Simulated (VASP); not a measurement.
## AlNi: elastic constants with PBE

Crystal: AlNi.

```
Ni Al
1.0
     2.88100    0.00000    0.00000
     0.00000    2.88100    0.00000
     0.00000    0.00000    2.88100
Ni Al
1 1
Direct
  0.50000 0.50000 0.50000
  0.00000 0.00000 0.00000
```

```json
{
  "Program": "VASP 6.6.1",
  "Task": "elastic constants",
  "Functional": "PBE",
  "Potentials or basis": "VASP PAW PBE potentials, release 64 (Ni, Al)",
  "Cutoff": "600 eV",
  "k mesh": "7 × 7 × 7",
  "Occupations": "fermi-dirac, width 0.05 eV",
  "Spin": "collinear spin, ferromagnetic start",
  "Starting moments": "[1.0, 0.0] μB",
  "Dipole correction": "no",
  "Ions in elastic constants": "relaxed",
  "Further INCAR settings": "ALGO = Fast; EDIFF = 1e-08; IBRION = 6; POTIM = 0.015; NSW = 1; ISIF = 3"
}
```

```
Net moment                                            : 0.00 μB per cell
Valence electrons inside the program's atomic spheres : Ni 9.47; Al 0.80
Elastic constants C11, C12, C44                       : 237, 134, 107 GPa
Voigt bulk modulus                                    : 168 GPa
Highest phonon frequency at Γ                         : 296 cm⁻¹
```

Phonon frequencies in cm⁻¹ (negative: imaginary):
```tsv
q point	frequencies
(0.000, 0.000, 0.000)	0 0 0 296 296 296
```

Elastic tensor in Voigt notation (GPa, in the Cartesian axes of the cell as first typed):
```
237 134 134   0   0   0
134 237 134   0   0   0
134 134 237   0   0   0
  0   0   0 107   0   0
  0   0   0   0 107   0
  0   0   0   0   0 107
```

Clamped-ion elastic tensor (GPa):
```
237 134 134   0   0   0
134 237 134   0   0   0
134 134 237   0   0   0
  0   0   0 107   0   0
  0   0   0   0 107   0
  0   0   0   0   0 107
```

It took 9.7 min on 1 thread of Intel Xeon 8259CL, with other jobs on the host, peak memory 0.24 GiB.

Note on the elastic constants: the cell is under a pressure of 2.0 GPa, the mean of the first three numbers on OUTCAR's first "in kB" line. VASP's IBRION = 6 tables leave the pressure out of the nine constants of the upper-left block (C11, C12, …, C33). This is a convention, and it matters only for a stressed cell: the moduli and the test of stability need the slopes of stress against strain, which include it. So 2.0 GPa was added to those nine, and the others, such as C44, are unchanged. That makes C11 237 GPa in place of 235, and the Voigt bulk modulus 168 GPa in place of 167.

Caveat: the cell is under stress, which shifts elastic constants.
